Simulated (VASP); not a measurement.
Input of a VASP 6.6.1 run:

Contents of INCAR:

```
PREC     = Accurate       # precision mode
ENCUT    = 520            # plane-wave cutoff, eV
EDIFF    = 1E-7           # SCF threshold, eV
ISMEAR   = -1             # smearing method
SIGMA    = 0.1            # smearing width, eV
LREAL    = False          # projectors in reciprocal space
LASPH    = True           # aspherical terms in the spheres
NELM     = 80             # most SCF steps
ALGO     = Normal         # electronic algorithm
ISIF     = 2              # what is computed and relaxed
LWAVE    = False          # write WAVECAR
LCHARG   = False          # write CHGCAR
GGA      = CA             # functional
NBANDS   = 12             # bands
```

Contents of KPOINTS:

```
Automatic mesh
0
Gamma
  18 18 18
```

POSCAR

```
Mn
1.0
   -1.3986762761      1.3986762761      1.3986762761
    1.3986762761     -1.3986762761      1.3986762761
    1.3986762761      1.3986762761     -1.3986762761
Mn
1
Direct
    0.0000000000      0.0000000000      0.0000000000
```

Potentials or basis: VASP PAW LDA potentials, release 64 (Mn_pv).

The run is started by

```console
$ cat potpaw_LDA.64/Mn_pv/POTCAR > POTCAR
$ mpirun -np 1 vasp_std > vasp.out
```

(1) Estimate the pressure.

## Answers

(1) -20.9 GPa.

Caveat: the run has no spin polarisation.

Run time: the LDA single point behind this needed 35 s of wall time on one MPI rank of AMD EPYC 7R13. The host was shared with other jobs.
